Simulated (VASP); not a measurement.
Set up this calculation in VASP 6.6.1, as the native input.

| Item | Value |
| --- | --- |
| Task | electric field gradients |
| Functional | PBE |
| Potentials or basis | VASP PAW PBE potentials, release 64 (Zn) |
| Cutoff | 520 eV |
| k mesh | 17 × 17 × 17 |
| Occupations | fermi-dirac, width 0.05 eV |
| Spin | no spin polarisation |
| Dipole correction | no |
| Further INCAR settings | ALGO = Normal; EDIFF = 1e-08; NBANDS = 12 |

The structure of Zn lies in POSCAR:

```
Zn
1.0
   -1.5663937786      1.5663937786      1.5663937786
    1.5663937786     -1.5663937786      1.5663937786
    1.5663937786      1.5663937786     -1.5663937786
Zn
1
Direct
    0.0000000000      0.0000000000      0.0000000000
```

One way to write it, as run:

INCAR

```
PREC = Accurate ; ENCUT = 520
EDIFF = 1E-8 ; ISMEAR = -1
SIGMA = 0.05 ; LREAL = F
LASPH = T ; NELM = 100
ALGO = Normal ; ISIF = 2
LWAVE = F ; LCHARG = F
GGA = PE ; LEFG = T
NBANDS = 12
```

KPOINTS

```
regular mesh
0
Gamma
  17 17 17
```

Potentials or basis: VASP PAW PBE potentials, release 64 (Zn).

Run with:

```console
$ cat potpaw_PBE.64/Zn/POTCAR > POTCAR
$ mpirun -np 1 vasp_std > vasp.out
```

It gave:

```
Pressure               : 0.3 GPa
Band gap on the k mesh : zero (band 6 reaches 6.72 eV, above the bottom of band 7 at 2.19 eV)
```

Caveat: without QUAD_EFG the Cq values of the log hold for a quadrupole moment of 1 mb, not for the nuclei.

Wall time 34 s on 1 thread of Intel(R) Xeon(R) Platinum 8259CL CPU @ 2.50GHz (Skylake/Cascade Lake), with other jobs on the host, peak memory 0.14 GiB.
